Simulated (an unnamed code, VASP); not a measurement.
## SnAs: VASP beside the unnamed code

INCAR

```
SYSTEM = SnAs
ALGO = Normal ; EDIFF = 1E-7
EDIFFG = -0.005 ; ENCUT = 500
GGA = PS ; GGA_COMPAT = .False.
IBRION = 2 ; ISIF = 3
ISMEAR = -1 ; LASPH = .True.
LCHARG = .False. ; LREAL = .False.
LWAVE = .False. ; NELM = 120
NELMIN = 4 ; NSW = 70
PREC = Accurate ; SIGMA = 0.05
```

KPOINTS

```
k-points
0
Gamma
  13 13 13
  0 0 0
```

File POSCAR:

```
SnAs
1.0
    0.0000000000      2.8405000000      2.8405000000
    2.8405000000      0.0000000000      2.8405000000
    2.8405000000      2.8405000000      0.0000000000
Sn As
1 1
Direct
    0.0000000000      0.0000000000      0.0000000000
    0.5000000000      0.5000000000      0.5000000000
```

Input for the unnamed code:

```yaml
crystal:
  lattice:
    - [0.0, 2.8405, 2.8405]
    - [2.8405, 0.0, 2.8405]
    - [2.8405, 2.8405, 0.0]
  atoms:
    - { symbol: Sn, position: [0.0, 0.0, 0.0] }
    - { symbol: As, position: [0.5, 0.5, 0.5] }
kpoints:
  mp_grid: { grid: [13, 13, 13] }
scf:
  occupations: { method: fermi_dirac, width: 0.05 }
hamiltonian:
  xc: pbesol
  pseudopotentials: { kind: paw }
output:
  forces: true
  stress: true
relax:
  f_tol: 0.005
  max_steps: 50
  cell: {}
```

Alike in both runs: task relaxation of cell and atoms; functional PBEsol; k mesh 13 × 13 × 13; occupations fermi-dirac, width 0.05 eV; no spin polarisation.

```csv
,VASP,unnamed code
version,VASP 6.6.1,unnamed code
potentials or method,"VASP PAW PBE potentials, release 64 (Sn_d, As)","PAW with the unnamed code's default frozen-core files, scalar-relativistic"
plane-wave cutoff (eV),500,420
valence electrons in the cell,19,29
```

|  | VASP | unnamed code | unnamed code less VASP |
| --- | --- | --- | --- |
| relaxed volume (Å³/atom) | 23.33 | 23.31 | -0.024 |
| relaxed length of the cell vector where the two differ most in proportion (Å) | 4.041 | 4.040 | -0.0014 |

VASP's potentials were made for PBE, not for PBEsol. VASP's potentials hold 19 valence electrons a cell and the unnamed code's 29, so a difference there can come from the potentials and not from the codes.

Run times:

|  | VASP | unnamed code |
| --- | --- | --- |
| wall time | not given | 16 s |
| run on | 1 core | 1 thread |
| processor | Intel Xeon Platinum 8259CL (Skylake/Cascade Lake) | Arm Neoverse V1 |
| launch command | `mpirun -np 1 vasp_std > vasp.out` | `dft run input.yaml --threads 1 --pin off --max-ram 2048MiB --backend cpu --events-out ev --progress --plain --runs-dir out` |

Each time is that of a single run on a shared host, so it is rough. The unnamed code's time covers its whole relaxation, of 4 steps. The unnamed code was a development build.
